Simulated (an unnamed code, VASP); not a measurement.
# Two plane-wave programs on ScBi

Contents of INCAR:

```
SYSTEM = ScBi
PREC = Accurate ; ENCUT = 400
EDIFF = 1E-6 ; ISMEAR = -1
SIGMA = 0.02 ; LREAL = .False.
LASPH = .True. ; NELM = 120
ALGO = Normal ; ISIF = 2
LWAVE = .False. ; LCHARG = .False.
LDIPOL = .True. ; IDIPOL = 3
DIPOL = 0.5 0.5 0.333 ; GGA = PE
NBANDS = 20 ; GGA_COMPAT = .False.
NELMDL = -8
```

The input KPOINTS:

```
regular mesh
0
Gamma
  6 6 1
  0 0 0
```

File POSCAR:

```
ScBi
1.0
    4.9885565377      0.0000000000      0.0000000000
   -2.4942782688      4.3202166899      0.0000000000
    0.0000000000      0.0000000000     24.6000000000
Sc Bi
1 1
Direct
    0.3333333333      0.6666666667      0.3333333333
    0.6666666667      0.3333333333      0.3333333333
```

Input for the unnamed code:

```yaml
crystal:
  lattice:
    - [4.9885565377, 0.0, 0.0]
    - [-2.4942782688, 4.3202166899, 0.0]
    - [0.0, 0.0, 24.6]
  atoms:
    - { symbol: Sc, position: [0.3333333333, 0.6666666667, 0.3333333333] }
    - { symbol: Bi, position: [0.6666666667, 0.3333333333, 0.3333333333] }
  periodic: [true, true, false]
kpoints:
  mp_grid: { grid: [6, 6, 1] }
  band_path:
    path: [[0.0, 0.0, 0.0], [0.5, 0.0, 0.0], [0.3333333333, 0.3333333333, 0.0]]
    npoints: 1
hamiltonian:
  xc: pbe
scf:
  occupations: { method: fermi_dirac, width: 0.02 }
  n_extra_bands: 4
output:
  forces: true
  stress: true
  eigenvalues: true
```

Change from the starting cell: strain +2.5%.

Alike in both runs: task single point; functional PBE; k mesh 6 × 6 × 1; occupations fermi-dirac, width 0.02 eV; no spin polarisation.

|  | VASP | unnamed code |
| --- | --- | --- |
| version | VASP 6.6.1 | unnamed code |
| potentials or method | VASP PAW PBE potentials, release 64 (Sc_sv, Bi_d) | plane waves, PAW |
| plane-wave cutoff (eV) | 400 | 420 |
| valence electrons in the cell | 26 | 26 |

|  | VASP | unnamed code | unnamed code less VASP |
| --- | --- | --- | --- |
| gap on the k mesh at the Fermi level (eV) | 1.43 | 1.43 | +0.004 |

The functional is the same, so the differences come from potentials, cutoffs and numerics.

Spin-orbit coupling is off throughout.

Cost of the runs:

- unnamed code: 2.7 s of wall time on 4 threads of an Arm Neoverse V2, started by `dft run input.yaml --threads 4 --pin off --max-ram 5529MiB --backend cpu --events-out ev --progress --plain --runs-dir out`.

Each time is that of a single run on a host shared with other jobs, which can slow it. A time includes anything else that the run computed. The unnamed code was a development build.
